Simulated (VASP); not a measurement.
# AlCo (Pm-3m) in VASP: a series of runs

The runs below take AlCo through single point, with r2SCAN+rVV10.

All numbers are computed with VASP 6.6.1; they aren't measurements. Logs are shortened: lines on timing, memory, paths and dates and some standing lists are left out, and cuts for length are marked.

## (1) The cell of the first run

It takes space group Pm-3m (No. 221, cubic). The conventional cell has a = 2.816 Å, b = 2.816 Å, c = 2.816 Å, α = 90.00°, β = 90.00°, γ = 90.00°. Within 3.2 Å of Co (site symmetry m-3m) lie 8 Al at 2.44 Å and 6 Co at 2.82 Å. Within 3.2 Å of Al (site symmetry m-3m) lie 8 Co at 2.44 Å and 6 Al at 2.82 Å.

## (2) Single point, r2SCAN+rVV10

Contents of POSCAR:

```
AlCo
1.0
    2.8164188458      0.0000000000      0.0000000000
    0.0000000000      2.8164188458      0.0000000000
    0.0000000000      0.0000000000      2.8164188458
Co Al
1 1
Direct
    0.0000000000      0.0000000000      0.0000000000
    0.5000000000      0.5000000000      0.5000000000
```

Contents of INCAR.step1:

```
SYSTEM = AlCo
PREC = Accurate ; ENCUT = 660
ISMEAR = 0 ; SIGMA = 0.1
LREAL = .False. ; LASPH = .True.
NELM = 120 ; NBANDS = 13
GGA = PE ; ALGO = Normal
EDIFF = 1E-5 ; LWAVE = .True.
LCHARG = .False. ; GGA_COMPAT = .False.
```

Contents of INCAR.step2:

```
SYSTEM = AlCo
PREC = Accurate ; ENCUT = 660
EDIFF = 1E-6 ; ISMEAR = 0
SIGMA = 0.1 ; LREAL = .False.
LASPH = .True. ; NELM = 120
ALGO = Normal ; ISIF = 2
LWAVE = .False. ; LCHARG = .False.
METAGGA = R2SCAN ; LMIXTAU = .True.
LUSE_VDW = .True. ; IVDW_NL = 2
BPARAM = 11.95 ; CPARAM = 0.0093
NBANDS = 13 ; ISTART = 1
GGA_COMPAT = .False.
```

Contents of KPOINTS:

```
Automatic mesh
0
Gamma
  14 14 14
  0 0 0
```

Potentials or basis: VASP PAW PBE potentials, release 64 (Co, Al).

Run with:

```console
> cat potpaw_PBE.64/Co/POTCAR potpaw_PBE.64/Al/POTCAR > POTCAR
> cp INCAR.step1 INCAR
> mpirun -np 1 vasp_std > vasp.out
> cp INCAR.step2 INCAR
> mpirun -np 1 vasp_std > vasp.out
```

OUTCAR:

```text
SYSTEM = AlCo
   PREC = Accurate
   ENCUT = 660
   EDIFF = 1E-6
   ISMEAR = 0
   LREAL = .False.
   LASPH = .True.
   NELM = 120
   ISIF = 2
   METAGGA = R2SCAN
   IVDW_NL = 2
   BPARAM = 11.95
   ISTART = 1

 ion  position               nearest neighbor table
   1  0.000  0.000  0.000-   2 2.44   2 2.44   2 2.44   2 2.44   2 2.44   2 2.44   2 2.44   2 2.44

   2  0.500  0.500  0.500-   1 2.44   1 2.44   1 2.44   1 2.44   1 2.44   1 2.44   1 2.44   1 2.44

  LATTYP: Found a simple cubic cell.
 ALAT       =     2.8164188458

  Lattice vectors:

 A1 = (   2.8164188458,   0.0000000000,   0.0000000000)
 A2 = (   0.0000000000,   2.8164188458,   0.0000000000)
 A3 = (   0.0000000000,   0.0000000000,   2.8164188458)

Analysis of symmetry for initial positions (statically):
=====================================================================
 Subroutine PRICEL returns:
 Original cell was already a primitive cell.

 Routine SETGRP: Setting up the symmetry group for a
 simple cubic supercell.

 Subroutine GETGRP returns: Found 48 space group operations
 (whereof 48 operations were pure point group operations)
 out of a pool of 48 trial point group operations.

The static configuration has the point symmetry O_h .

Analysis of symmetry for dynamics (positions and initial velocities):
=====================================================================
 Subroutine PRICEL returns:
 Original cell was already a primitive cell.

 Routine SETGRP: Setting up the symmetry group for a
 simple cubic supercell.

 Subroutine GETGRP returns: Found 48 space group operations
 (whereof 48 operations were pure point group operations)
 out of a pool of 48 trial point group operations.

The dynamic configuration has the point symmetry O_h .

 Subroutine INISYM returns: Found 48 space group operations
 (whereof 48 operations are pure point group operations),
 and found     1 'primitive' translations

----------------------------------------------------------------------------------------

                                     Primitive cell

  volume of cell :      22.3404

  direct lattice vectors                    reciprocal lattice vectors
     2.816418846  0.000000000  0.000000000     0.355060825  0.000000000  0.000000000
     0.000000000  2.816418846  0.000000000     0.000000000  0.355060825  0.000000000
     0.000000000  0.000000000  2.816418846     0.000000000  0.000000000  0.355060825

  length of vectors
     2.816418846  2.816418846  2.816418846     0.355060825  0.355060825  0.355060825

  position of ions in fractional coordinates (direct lattice)
     0.000000000  0.000000000  0.000000000
     0.500000000  0.500000000  0.500000000

  ion indices of the primitive-cell ions
   primitive index   ion index
                 1           1
                 2           2

----------------------------------------------------------------------------------------

 KPOINTS: Automatic mesh

Automatic generation of k-mesh.
 Grid dimensions read from file:
 generate k-points for:   14   14   14

 Generating k-lattice:

  Cartesian coordinates                     Fractional coordinates (reciprocal lattice)
     0.025361488  0.000000000  0.000000000     0.071428571  0.000000000  0.000000000
     0.000000000  0.025361488  0.000000000     0.000000000  0.071428571  0.000000000
     0.000000000  0.000000000  0.025361488     0.000000000  0.000000000  0.071428571

  Length of vectors
     0.025361488  0.025361488  0.025361488

  Shift w.r.t. Gamma in fractional coordinates (k-lattice)
     0.000000000  0.000000000  0.000000000

 Subroutine IBZKPT returns following result:
 ===========================================

 Found    120 irreducible k-points:

 Following reciprocal coordinates:
            Coordinates               Weight
  0.000000  0.000000  0.000000      1.000000
  0.071429  0.000000  0.000000      6.000000
  0.142857  0.000000  0.000000      6.000000
  0.214286  0.000000  0.000000      6.000000
  0.285714  0.000000  0.000000      6.000000
  0.357143  0.000000  0.000000      6.000000
[... 16 lines left out ...]
  0.285714  0.214286  0.000000     24.000000
  0.357143  0.214286  0.000000     24.000000
 [... further k-points ...]
   k-points           NKPTS =    120   k-points in BZ     NKDIM =    120   number of bands    NBANDS=     13
   number of dos      NEDOS =    301   number of ions     NIONS =      2
   total plane-waves  NPLWV =  13824
   dimension x,y,z NGX =    24 NGY =   24 NGZ =   24
   dimension x,y,z NGXF=    48 NGYF=   48 NGZF=   48
   ions per type =               1   1
   NGX,Y,Z   is equivalent  to a cutoff of  14.17, 14.17, 14.17 a.u.
   NGXF,Y,Z  is equivalent  to a cutoff of  28.33, 28.33, 28.33 a.u.
 SYSTEM =  AlCo
   PREC   = accura    normal or accurate (medium, high low for compatibility)
   ISTART =      1    job   : 0-new  1-cont  2-samecut
   ICHARG =      0    charge: 1-file 2-atom 10-const
   ISPIN  =      1    spin polarized calculation?
   LNONCOLLINEAR =      F non collinear calculations
   LSORBIT =      F    spin-orbit coupling
   LASPH  =      T    aspherical Exc in radial PAW
   ENCUT  =  660.0 eV  48.51 Ry    6.96 a.u.   5.90  5.90  5.90*2*pi/ulx,y,z
   NELM   =    120;   NELMIN=  2; NELMDL=  0     # of ELM steps
   EDIFF  = 0.1E-05   stopping-criterion for ELM
   LREAL  =      F    real-space projection
   EDIFFG = 0.1E-04   stopping-criterion for IOM
   NSW    =      0    number of steps for IOM
   IBRION =     -1    ionic relax: 0-MD 1-quasi-New 2-CG
   NFREE  =      0    steps in history (QN), initial steepest desc. (CG)
   ISIF   =      2    stress and relaxation
   ISYM   =      2    0-nonsym 1-usesym 2-fastsym
   POTIM  = 0.5000    time-step for ionic-motion
   TEBEG  =    0.0;   TEEND  =   0.0 temperature during run
   PSTRESS=    0.0 pullay stress
   NELECT =      12.0000    total number of electrons
   NUPDOWN=      -1.0000    fix difference up-down
   EMIN   =  10.00;   EMAX   =-10.00  energy-range for DOS
   EFERMI =   0.00;   METHOD = LEGACY
   ISMEAR =     0;   SIGMA  =   0.10  broadening in eV -4-tet -1-fermi 0-gaus
   EFERMI_NEDOS =   21; number of points for ismear=-14 and -15
   IALGO  =     38    algorithm
   IMIX   =      4    mixing-type and parameters
     AMIX     =   0.40;   BMIX     =  1.00
     AMIX_MAG =   1.60;   BMIX_MAG =  1.00
  volume/ion in A,a.u.               =      11.17        75.38
  Fermi-wavevector in a.u.,A,eV,Ry     =   1.330775  2.514800 24.095406  1.770962
  Thomas-Fermi vector in A             =   2.459836
   LORBIT       =      0    0 simple, 1 ext, 2 COOP (PROOUT), +10 PAW based schemes
   METAGGA = R2SCAN    functional components
   LHFCALC =     F    Hartree Fock is set to
   AEXX    =    0.0000 exact exchange contribution
   IVDW_NL    =     2    kernel type
   BPARAM     =11.9500
   IVDW    =     0    specifies the selected vdW correction
   LEPSILON=     F    determine dielectric tensor
   LRPA    =     F    only Hartree local field effects (RPA)
 non-spin polarized calculation
 Gauss-broadening in eV      SIGMA  =   0.10
  energy-cutoff  :      660.00
  volume of cell :       22.34
 maximum number of plane-waves:       912
 NGX is ok and might be reduce to    24

 number of electron      11.9999997 magnetization

 Free energy of the ion-electron system (eV)
  ---------------------------------------------------
  ext. energy  EPLUGINS =         0.00000000
  ---------------------------------------------------
  free energy    TOTEN  =       -20.81142811 eV

  energy without entropy =      -20.80831233  energy(sigma->0) =      -20.80987022

 E-fermi :  10.9945     XC(G=0): -13.4622

 val. band max:       10.9940566697   @ k =   0.4286   0.4286   0.0714
 cond. band min:      11.0128497796   @ k =   0.5000   0.3571   0.0000
 fundamental gap:      0.0187931099
 Fermi energy:        10.9945104473

 k-point     1 :       0.0000    0.0000    0.0000
  band No.  band energies     occupation
      1      -1.0053      2.00000
      2       7.7411      2.00000
      3       7.7411      2.00000
      4       9.8503      2.00000
      5       9.8503      2.00000
      6       9.8503      2.00000
      7      17.4721      0.00000
      8      17.4721      0.00000
      9      17.4721      0.00000
     10      20.1136      0.00000
     11      20.1136      0.00000
     12      28.1378      0.00000
     13      34.1035      0.00000

 k-point     2 :       0.0714    0.0000    0.0000
  band No.  band energies     occupation
      1      -0.9008      2.00000
      2       7.7280      2.00000
      3       7.7721      2.00000
      4       9.7952      2.00000
      5       9.7952      2.00000
      6       9.8561      2.00000
      7      16.4364      0.00000
      8      17.6153      0.00000
      9      17.6153      0.00000
     10      20.0996      0.00000
     11      21.0980      0.00000
     12      28.4524      0.00000
     13      32.9451      0.00000

 k-point     3 :       0.1429    0.0000    0.0000
  band No.  band energies     occupation
      1      -0.5893      2.00000
      2       7.6583      2.00000
      3       7.8602      2.00000
      4       9.6475      2.00000
      5       9.6475      2.00000
      6       9.8725      2.00000
      7      14.7826      0.00000
      8      18.0282      0.00000
      9      18.0282      0.00000
     10      20.0581      0.00000
     11      22.5825      0.00000
     12      29.4293      0.00000
     13      31.1263      0.00000

 k-point     4 :       0.2143    0.0000    0.0000
  band No.  band energies     occupation
      1      -0.0763      2.00000
      2       7.4351      2.00000
      3       7.9914      2.00000
      4       9.4485      2.00000
      5       9.4485      2.00000
      6       9.8963      2.00000
      7      13.2825      0.00000
      8      18.6713      0.00000
      9      18.6713      0.00000
     10      19.9918      0.00000
     11      23.8546      0.00000
     12      29.3049      0.00000
     13      29.3049      0.00000

 k-point     5 :       0.2857    0.0000    0.0000
  band No.  band energies     occupation
      1       0.6279      2.00000
      2       6.9122      2.00000
      3       8.1428      2.00000
      4       9.2441      2.00000
      5       9.2441      2.00000
      6       9.9227      2.00000
      7      12.1827      0.00000
      8      19.5005      0.00000
      9      19.5005      0.00000
     10      19.9081      0.00000
     11      24.9061      0.00000
     12      27.5770      0.00000
     13      27.5770      0.00000
[... 257 lines left out ...]
 k-point    22 :       0.2143    0.2143    0.0000
  band No.  band energies     occupation
      1       0.8205      2.00000
      2       7.7583      2.00000
      3       7.7624      2.00000
      4       9.0452      2.00000
      5       9.4582      2.00000
      6       9.5701      2.00000
      7      13.3636      0.00000
      8      14.9623      0.00000
      9      19.8237      0.00000
     10      21.4510      0.00000
     11      25.0555      0.00000
     12      27.1889      0.00000
     13      29.8817      0.00000

 k-point    23 :       0.2857    0.2143    0.0000
  band No.  band energies     occupation
      1       1.4964      2.00000
      2       7.2882      2.00000
      3       7.9700      2.00000
      4       8.9447      2.00000
      5       9.3049      2.00000
      6       9.5631      2.00000
      7      12.4951      0.00000
      8      15.1525      0.00000
      9      20.6267      0.00000
     10      20.9119      0.00000
     11      24.2754      0.00000
     12      28.2025      0.00000
     13      28.5491      0.00000

 k-point    24 :       0.3571    0.2143    0.0000
  band No.  band energies     occupation
      1       2.3344      2.00000
      2       6.5081      2.00000
      3       8.1927      2.00000
      4       8.8739      2.00000
      5       9.1451      2.00000
      6       9.5891      2.00000
      7      11.7306      0.00000
      8      15.7832      0.00000
      9      19.8872      0.00000
     10      21.5801      0.00000
     11      24.1233      0.00000
     12      26.6440      0.00000
     13      29.0072      0.00000

 [... further k-points ...]
[... 5 lines left out ...]
  --------------------------------------------------------------------------------------
  -------------------------------------------------------------------------------------
  Total        0.0128767      0.0128767      0.0128767     -0.0000000      0.0000000     -0.0000000
  in kB        0.9234680      0.9234680      0.9234680     -0.0000000      0.0000000     -0.0000000
  external PRESSURE =       0.9234680 kB  Pullay stress =       0.0000000 kB

 VOLUME and BASIS-vectors are now :
 -----------------------------------------------------------------------------
  energy-cutoff  :      660.00
  volume of cell :       22.34
      direct lattice vectors                 reciprocal lattice vectors
     2.816418846  0.000000000  0.000000000     0.355060825  0.000000000  0.000000000
     0.000000000  2.816418846  0.000000000     0.000000000  0.355060825  0.000000000
     0.000000000  0.000000000  2.816418846     0.000000000  0.000000000  0.355060825

 POSITION                                       TOTAL-FORCE (eV/Angst)
 -----------------------------------------------------------------------------------
      0.00000      0.00000      0.00000         0.000000      0.000000      0.000000
      1.40821      1.40821      1.40821         0.000000      0.000000      0.000000
 -----------------------------------------------------------------------------------
    total drift:                                0.000000      0.000000      0.000000

  FREE ENERGIE OF THE ION-ELECTRON SYSTEM (eV)
  ---------------------------------------------------
  free  energy   TOTEN  =       -20.8114281073 eV

  energy  without entropy=      -20.8083123294  energy(sigma->0) =      -20.80987022
```

It took 64 s on 1 thread of Intel Xeon (Emerald Rapids), shared host; peak memory 0.26 GiB.

Results:

- Free energy: -20.8114 eV
- Pressure: 0.1 GPa
- Band gap on the k mesh: zero (bands 6 and 7 overlap by 2.53 eV)

Levels at points of the mesh, in eV from the Fermi level:
| k point | band 2 | band 3 | band 4 | band 5 | band 6 | band 7 | band 8 | band 9 | band 10 | band 11 |
| --- | --- | --- | --- | --- | --- | --- | --- | --- | --- | --- |
| (0.00, 0.00, 0.00) | -3.25 | -3.25 | -1.14 | -1.14 | -1.14 | 6.48 | 6.48 | 6.48 | 9.12 | 9.12 |
| (0.50, 0.00, 0.00) | -7.28 | -2.57 | -2.07 | -2.07 | -1.03 | 0.24 | 8.74 | 11.28 | 11.28 | 12.69 |
| (0.50, 0.50, 0.00) | -3.37 | -3.06 | -3.06 | -1.87 | -1.87 | -0.21 | 2.62 | 3.77 | 14.14 | 16.77 |
| (0.50, 0.50, 0.50) | -4.47 | -4.47 | -0.17 | -0.17 | 2.32 | 2.32 | 2.32 | 5.18 | 5.59 | 5.59 |

Caveat: the PAW data sets were made with another functional, which shifts forces and pressure a little; the run has no spin polarisation.

(Part 1 of 2 ends here.)
